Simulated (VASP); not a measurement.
# Sn (R-3m) in VASP: notebook

Sn is run at these levels: LDA; tasks: electric field gradients.

All numbers are computed with VASP 6.6.1; they aren't measurements. Logs are shortened: lines on timing, memory, paths and dates and some standing lists are left out, and cuts for length are marked.

## 1. The cell of the first run

It takes space group R-3m (No. 166, trigonal). Conventional cell: a = 4.521 Å, b = 4.521 Å, c = 11.580 Å, α = 90.00°, β = 90.00°, γ = 120.00°. Sn (site symmetry 3m) has 4 Sn at 2.78 to 2.90 Å within 3.7 Å.

## 2. Electric field gradients, LDA (equal xy, yz and zx shear strains of +3 %)

INCAR

```
PREC     = Accurate       # precision mode
ENCUT    = 400            # plane-wave cutoff, eV
EDIFF    = 1E-8           # SCF threshold, eV
ISMEAR   = -1             # smearing method
SIGMA    = 0.03           # smearing width, eV
LREAL    = F              # projectors in reciprocal space
LASPH    = T              # aspherical terms in the spheres
NELM     = 120            # most SCF steps
ALGO     = Normal         # electronic algorithm
ISIF     = 2              # what is computed and relaxed
LWAVE    = F              # write WAVECAR
LCHARG   = F              # write CHGCAR
GGA      = CA             # functional
LEFG     = T            
NBANDS   = 21             # bands
GGA_COMPAT= F
```

KPOINTS

```
Automatic mesh
0
Gamma
  9 9 9
```

POSCAR

```
Sn
1.0
    0.0973680000      3.2942840000      3.2942840000
    3.2942840000      0.0973680000      3.2942840000
    3.2942840000      3.2942840000      0.0973680000
Sn
2
Direct
    0.5000000000      0.5000000000      0.5000000000
    0.7500000000      0.7500000000      0.7500000000
```

Potentials or basis: VASP PAW LDA potentials, release 64 (Sn_d).

Launch:

```bash
cat potpaw_LDA.64/Sn_d/POTCAR > POTCAR
mpirun -np 1 vasp_std > vasp.out
```

OUTCAR:

```text
PREC = Accurate
   ENCUT = 400
   EDIFF = 1E-8
   ISMEAR = -1
   LREAL = F
   LASPH = T
   NELM = 120
   ISIF = 2
   GGA = CA

 ion  position               nearest neighbor table
   1  0.500  0.500  0.500-   2 2.78   2 2.78   2 2.78   2 2.90
   2  0.750  0.750  0.750-   1 2.78   1 2.78   1 2.78   1 2.90

  LATTYP: Found a trigonal (rhomboedric) cell.
 ALAT       =     4.6598384814
 COS(alpha) =     0.5293254421

  Lattice vectors:

 A1 = (   0.0973680000,   3.2942840000,   3.2942840000)
 A2 = (   3.2942840000,   0.0973680000,   3.2942840000)
 A3 = (   3.2942840000,   3.2942840000,   0.0973680000)

Analysis of symmetry for initial positions (statically):
=====================================================================
 Subroutine PRICEL returns:
 Original cell was already a primitive cell.

 Routine SETGRP: Setting up the symmetry group for a
 trigonal (rhombohedral) supercell.

 Subroutine GETGRP returns: Found 12 space group operations
 (whereof  6 operations were pure point group operations)
 out of a pool of 12 trial point group operations.

The static configuration has the point symmetry C_3v.
 The point group associated with its full space group is D_3d.

Analysis of symmetry for dynamics (positions and initial velocities):
=====================================================================
 Subroutine PRICEL returns:
 Original cell was already a primitive cell.

 Routine SETGRP: Setting up the symmetry group for a
 trigonal (rhombohedral) supercell.

 Subroutine GETGRP returns: Found 12 space group operations
 (whereof  6 operations were pure point group operations)
 out of a pool of 12 trial point group operations.

The dynamic configuration has the point symmetry C_3v.
 The point group associated with its full space group is D_3d.

 Subroutine INISYM returns: Found 12 space group operations
 (whereof  6 operations are pure point group operations),
 and found     1 'primitive' translations

----------------------------------------------------------------------------------------

                                     Primitive cell

  volume of cell :      68.3321

  direct lattice vectors                    reciprocal lattice vectors
     0.097368000  3.294284000  3.294284000    -0.158678412  0.154123051  0.154123051
[... 121 lines left out ...]
   NGX = 15   NGY = 15   NGZ = 15

 number of electron      27.9999991 magnetization

 Free energy of the ion-electron system (eV)
  ---------------------------------------------------
  ext. energy  EPLUGINS =         0.00000000
  ---------------------------------------------------
  free energy    TOTEN  =        -8.91083987 eV

  energy without entropy =       -8.90993434  energy(sigma->0) =       -8.91038711

 E-fermi :   5.2751     XC(G=0):  -9.1937

 val. band max:        5.2263057915   @ k =   0.1111  -0.0000  -0.0000
 cond. band min:       5.2844870624   @ k =   0.1111   0.1111   0.1111
 fundamental gap:      0.0581812710
 Fermi energy:         5.2750832479

 k-point     1 :       0.0000    0.0000    0.0000
  band No.  band energies     occupation
      1     -16.2783      2.00000
      2     -16.2783      2.00000
      3     -16.2013      2.00000
      4     -16.1911      2.00000
      5     -16.1911      2.00000
      6     -15.9200      2.00000
[... 565 lines left out ...]
     20      15.1050      0.00000
     21      15.6087      0.00000

 [... further k-points ...]

------------------------ aborting loop because EDIFF is reached ----------------------------------------

  FORCE on cell =-STRESS in cart. coord.  units (eV):
  Direction    XX          YY          ZZ          XY          YZ          ZX
  --------------------------------------------------------------------------------------
  -------------------------------------------------------------------------------------
  Total       -0.0693046     -0.0693046     -0.0693046     -0.5879992     -0.5879992     -0.5879992
  in kB       -1.6249804     -1.6249804     -1.6249804    -13.7867738    -13.7867738    -13.7867738
  external PRESSURE =      -1.6249804 kB  Pullay stress =       0.0000000 kB

 VOLUME and BASIS-vectors are now :
 -----------------------------------------------------------------------------
  energy-cutoff  :      400.00
  volume of cell :       68.33
      direct lattice vectors                 reciprocal lattice vectors
     0.097368000  3.294284000  3.294284000    -0.158678412  0.154123051  0.154123051
     3.294284000  0.097368000  3.294284000     0.154123051 -0.158678412  0.154123051
     3.294284000  3.294284000  0.097368000     0.154123051  0.154123051 -0.158678412

 POSITION                                       TOTAL-FORCE (eV/Angst)
 -----------------------------------------------------------------------------------
      3.34297      3.34297      3.34297         0.224039      0.224039      0.224039
      5.01445      5.01445      5.01445        -0.224039     -0.224039     -0.224039
 -----------------------------------------------------------------------------------
    total drift:                                0.000000     -0.000000     -0.000000

  FREE ENERGIE OF THE ION-ELECTRON SYSTEM (eV)
  ---------------------------------------------------
  free  energy   TOTEN  =        -8.9108398705 eV

  energy  without entropy=       -8.9099343403  energy(sigma->0) =       -8.91038711

 Electric field gradients (V/A^2)
---------------------------------------------------------------------
 ion       V_xx      V_yy      V_zz      V_xy      V_xz      V_yz
---------------------------------------------------------------------
   1      -0.000    -0.000     0.000    21.687    21.687    21.687
   2      -0.000    -0.000     0.000    21.687    21.687    21.687
---------------------------------------------------------------------

 Electric field gradients after diagonalization (V/A^2)
 (convention: |V_zz| > |V_xx| > |V_yy|)
----------------------------------------------------------------------
 ion       V_xx      V_yy      V_zz     asymmetry (V_yy - V_xx)/ V_zz
----------------------------------------------------------------------
   1     -21.687   -21.687    43.375       0.000
   2     -21.687   -21.687    43.375       0.000
----------------------------------------------------------------------

           NMR quadrupolar parameters

 Cq : quadrupolar parameter    Cq=e*Q*V_zz/h
 eta: asymmetry parameters     (V_yy - V_xx)/ V_zz
 Q  : nuclear electric quadrupole moment in mb (millibarn)
----------------------------------------------------------------------
 ion       Cq(MHz)       eta       Q (mb)
----------------------------------------------------------------------
   1       0.105       0.000       1.000
   2       0.105       0.000       1.000
----------------------------------------------------------------------
```

Wall time 72 s (1 thread of Intel Xeon (Emerald Rapids), shared host); peak memory 0.18 GiB.

What came out:

```
Free energy                             : -8.9108 eV
Pressure                                : -0.2 GPa
Largest force                           : 0.388 eV/Å
Band gap on the k mesh                  : zero (bands 14 and 15 overlap by 0.29 eV)
Largest electric field gradient by atom : Sn +43.4 V/Å²
```

Forces on the atoms (eV/Å):
```
Sn   0.224  0.224  0.224
Sn  -0.224 -0.224 -0.224
```

Levels at points of the mesh, in eV from the Fermi level:
```
           k point  band 12  band 13  band 14  band 15  band 16  band 17
(0.00, 0.00, 0.00)    -0.76     0.12     0.20     0.20     1.95     2.42
```

Electric field gradients, principal values (V/Å²):
```tsv
atom	least	middle	greatest (by size)
1 Sn	-21.687	-21.687	43.375
2 Sn	-21.687	-21.687	43.375
```

Caveat: the cell differs from its parent crystal (equal xy, yz and zx shear strains of +3 %); without QUAD_EFG the Cq values of the log hold for a quadrupole moment of 1 mb, not for the nuclei; spin-orbit coupling is left out, which moves the levels of the heavy elements.

## 3. Electric field gradients, LDA (equal xy, yz and zx shear strains of +1 %)

INCAR

```
SYSTEM = Sn
PREC     = Accurate       ! precision mode
ENCUT    = 400            ! plane-wave cutoff, eV
EDIFF    = 1E-8           ! SCF threshold, eV
ISMEAR   = -1             ! smearing method
SIGMA    = 0.03           ! smearing width, eV
LREAL    = .FALSE.        ! projectors in reciprocal space
LASPH    = .TRUE.         ! aspherical terms in the spheres
NELM     = 120            ! most SCF steps
ALGO     = Normal         ! electronic algorithm
ISIF     = 2              ! what is computed and relaxed
LWAVE    = .FALSE.        ! write WAVECAR
LCHARG   = .FALSE.        ! write CHGCAR
GGA      = CA             ! functional
LEFG     = .TRUE.       
NBANDS   = 21             ! bands
GGA_COMPAT= .FALSE.
```

KPOINTS

```
regular mesh
0
G
  9 9 9
  0 0 0
```

POSCAR

```
Sn
1.0
    0.0324560000      3.2618280000      3.2618280000
    3.2618280000      0.0324560000      3.2618280000
    3.2618280000      3.2618280000      0.0324560000
Sn
2
Direct
    0.5000000000      0.5000000000      0.5000000000
    0.7500000000      0.7500000000      0.7500000000
```

Potentials or basis: VASP PAW LDA potentials, release 64 (Sn_d).

Launch:

```bash
cat potpaw_LDA.64/Sn_d/POTCAR > POTCAR
mpirun -np 1 vasp_std > vasp.out
```

OUTCAR:

```text
SYSTEM = Sn
   PREC = Accurate
   ENCUT = 400
   EDIFF = 1E-8
   ISMEAR = -1
   LREAL = .FALSE.
   LASPH = .TRUE.
   NELM = 120
   ISIF = 2
   GGA = CA

 ion  position               nearest neighbor table
   1  0.500  0.500  0.500-   2 2.80   2 2.80   2 2.80   2 2.84
   2  0.750  0.750  0.750-   1 2.80   1 2.80   1 2.80   1 2.84

  LATTYP: Found a trigonal (rhomboedric) cell.
 ALAT       =     4.6130355727
 COS(alpha) =     0.5099250056

  Lattice vectors:

 A1 = (   0.0324560000,   3.2618280000,   3.2618280000)
 A2 = (   3.2618280000,   0.0324560000,   3.2618280000)
 A3 = (   3.2618280000,   3.2618280000,   0.0324560000)

Analysis of symmetry for initial positions (statically):
=====================================================================
 Subroutine PRICEL returns:
 Original cell was already a primitive cell.

 Routine SETGRP: Setting up the symmetry group for a
 trigonal (rhombohedral) supercell.

 Subroutine GETGRP returns: Found 12 space group operations
 (whereof  6 operations were pure point group operations)
 out of a pool of 12 trial point group operations.

The static configuration has the point symmetry C_3v.
 The point group associated with its full space group is D_3d.

Analysis of symmetry for dynamics (positions and initial velocities):
=====================================================================
 Subroutine PRICEL returns:
 Original cell was already a primitive cell.

 Routine SETGRP: Setting up the symmetry group for a
 trigonal (rhombohedral) supercell.

 Subroutine GETGRP returns: Found 12 space group operations
 (whereof  6 operations were pure point group operations)
 out of a pool of 12 trial point group operations.

The dynamic configuration has the point symmetry C_3v.
 The point group associated with its full space group is D_3d.

 Subroutine INISYM returns: Found 12 space group operations
 (whereof  6 operations are pure point group operations),
 and found     1 'primitive' translations

----------------------------------------------------------------------------------------

                                     Primitive cell

  volume of cell :      68.3727

  direct lattice vectors                    reciprocal lattice vectors
     0.032456000  3.261828000  3.261828000    -0.155595344  0.154062385  0.154062385
     3.261828000  0.032456000  3.261828000     0.154062385 -0.155595344  0.154062385
     3.261828000  3.261828000  0.032456000     0.154062385  0.154062385 -0.155595344

  length of vectors
     4.613035573  4.613035573  4.613035573     0.267731859  0.267731859  0.267731859

  position of ions in fractional coordinates (direct lattice)
     0.500000000  0.500000000  0.500000000
     0.750000000  0.750000000  0.750000000

  ion indices of the primitive-cell ions
   primitive index   ion index
                 1           1
                 2           2

----------------------------------------------------------------------------------------

 KPOINTS: regular mesh

Automatic generation of k-mesh.
 Grid dimensions read from file:
 generate k-points for:    9    9    9

[... 71 lines left out ...]
   POTIM  = 0.5000    time-step for ionic-motion
   TEBEG  =    0.0;   TEEND  =   0.0 temperature during run
   PSTRESS=    0.0 pullay stress
   NELECT =      28.0000    total number of electrons
   NUPDOWN=      -1.0000    fix difference up-down
   EMIN   =  10.00;   EMAX   =-10.00  energy-range for DOS
   EFERMI =   0.00;   METHOD = LEGACY
   ISMEAR =    -1;   SIGMA  =   0.03  broadening in eV -4-tet -1-fermi 0-gaus
   EFERMI_NEDOS =   21; number of points for ismear=-14 and -15
   IALGO  =     38    algorithm
   IMIX   =      4    mixing-type and parameters
     AMIX     =   0.40;   BMIX     =  1.00
     AMIX_MAG =   1.60;   BMIX_MAG =  1.00
  volume/ion in A,a.u.               =      34.19       230.70
  Fermi-wavevector in a.u.,A,eV,Ry     =   1.215719  2.297376 20.109051  1.477974
  Thomas-Fermi vector in A             =   2.351097
   LORBIT       =      0    0 simple, 1 ext, 2 COOP (PROOUT), +10 PAW based schemes
   GGA     = CA    functional components
   LHFCALC =     F    Hartree Fock is set to
   AEXX    =    0.0000 exact exchange contribution
   IVDW    =     0    specifies the selected vdW correction
   LEPSILON=     F    determine dielectric tensor
   LRPA    =     F    only Hartree local field effects (RPA)
 non-spin polarized calculation
  energy-cutoff  :      400.00
  volume of cell :       68.37
 maximum number of plane-waves:      1259
 NGX is ok and might be reduce to    30

 number of electron      28.0000018 magnetization

 Free energy of the ion-electron system (eV)
  ---------------------------------------------------
  ext. energy  EPLUGINS =         0.00000000
  ---------------------------------------------------
  free energy    TOTEN  =        -8.93438688 eV

  energy without entropy =       -8.93338120  energy(sigma->0) =       -8.93388404

 E-fermi :   5.2741     XC(G=0):  -9.1909

 val. band max:        5.2471501007   @ k =   0.4444   0.0000  -0.0000
 cond. band min:       5.3656586290   @ k =   0.4444   0.4444   0.4444
 fundamental gap:      0.1185085283
 Fermi energy:         5.2741134672

 k-point     1 :       0.0000    0.0000    0.0000
  band No.  band energies     occupation
      1     -16.2611      2.00000
      2     -16.2611      2.00000
      3     -16.2346      2.00000
      4     -16.1908      2.00000
      5     -16.1908      2.00000
      6     -15.8938      2.00000
[... 565 lines left out ...]
     20      15.1161      0.00000
     21      15.6026      0.00000

 [... further k-points ...]

------------------------ aborting loop because EDIFF is reached ----------------------------------------

  FORCE on cell =-STRESS in cart. coord.  units (eV):
  Direction    XX          YY          ZZ          XY          YZ          ZX
  --------------------------------------------------------------------------------------
  -------------------------------------------------------------------------------------
  Total       -0.1468646     -0.1468646     -0.1468646     -0.2017241     -0.2017241     -0.2017241
  in kB       -3.4414785     -3.4414785     -3.4414785     -4.7270033     -4.7270033     -4.7270033
  external PRESSURE =      -3.4414785 kB  Pullay stress =       0.0000000 kB

 VOLUME and BASIS-vectors are now :
 -----------------------------------------------------------------------------
  energy-cutoff  :      400.00
  volume of cell :       68.37
      direct lattice vectors                 reciprocal lattice vectors
     0.032456000  3.261828000  3.261828000    -0.155595344  0.154062385  0.154062385
     3.261828000  0.032456000  3.261828000     0.154062385 -0.155595344  0.154062385
     3.261828000  3.261828000  0.032456000     0.154062385  0.154062385 -0.155595344

 POSITION                                       TOTAL-FORCE (eV/Angst)
 -----------------------------------------------------------------------------------
      3.27806      3.27806      3.27806         0.084109      0.084109      0.084109
      4.91708      4.91708      4.91708        -0.084109     -0.084109     -0.084109
 -----------------------------------------------------------------------------------
    total drift:                                0.000000     -0.000000      0.000000

  FREE ENERGIE OF THE ION-ELECTRON SYSTEM (eV)
  ---------------------------------------------------
  free  energy   TOTEN  =        -8.9343868786 eV

  energy  without entropy=       -8.9333812048  energy(sigma->0) =       -8.93388404

 Electric field gradients (V/A^2)
---------------------------------------------------------------------
 ion       V_xx      V_yy      V_zz      V_xy      V_xz      V_yz
---------------------------------------------------------------------
   1      -0.000    -0.000    -0.000     7.495     7.495     7.495
   2      -0.000    -0.000    -0.000     7.495     7.495     7.495
---------------------------------------------------------------------

 Electric field gradients after diagonalization (V/A^2)
 (convention: |V_zz| > |V_xx| > |V_yy|)
----------------------------------------------------------------------
 ion       V_xx      V_yy      V_zz     asymmetry (V_yy - V_xx)/ V_zz
----------------------------------------------------------------------
   1      -7.495    -7.495    14.991       0.000
   2      -7.495    -7.495    14.991       0.000
----------------------------------------------------------------------

           NMR quadrupolar parameters

 Cq : quadrupolar parameter    Cq=e*Q*V_zz/h
 eta: asymmetry parameters     (V_yy - V_xx)/ V_zz
 Q  : nuclear electric quadrupole moment in mb (millibarn)
----------------------------------------------------------------------
 ion       Cq(MHz)       eta       Q (mb)
----------------------------------------------------------------------
   1       0.036       0.000       1.000
   2       0.036       0.000       1.000
----------------------------------------------------------------------
```

It took 79 s on 1 thread of Intel Xeon (Emerald Rapids), shared host; peak memory 0.18 GiB.

What came out:

```
Free energy                             : -8.9344 eV
Pressure                                : -0.3 GPa
Largest force                           : 0.146 eV/Å
Band gap on the k mesh                  : zero (bands 14 and 15 overlap by 0.21 eV)
Largest electric field gradient by atom : Sn +15.0 V/Å²
```

Forces on the atoms (eV/Å):
```
Sn   0.084  0.084  0.084
Sn  -0.084 -0.084 -0.084
```

Levels at points of the mesh, in eV from the Fermi level:
| k point | band 11 | band 12 | band 13 | band 14 | band 15 | band 16 | band 17 | band 18 |
| --- | --- | --- | --- | --- | --- | --- | --- | --- |
| (0.00, 0.00, 0.00) | -10.56 | -0.72 | 0.16 | 0.18 | 0.18 | 2.12 | 2.29 | 2.29 |

Electric field gradients, principal values (V/Å²):
```csv
atom,least,middle,greatest (by size)
1 Sn,-7.495,-7.495,14.991
2 Sn,-7.495,-7.495,14.991
```

Caveat: the cell differs from its parent crystal (equal xy, yz and zx shear strains of +1 %); without QUAD_EFG the Cq values of the log hold for a quadrupole moment of 1 mb, not for the nuclei; spin-orbit coupling is left out, which moves the levels of the heavy elements.

The gap in the log of VASP goes by the Fermi energy; the results here count the filled bands.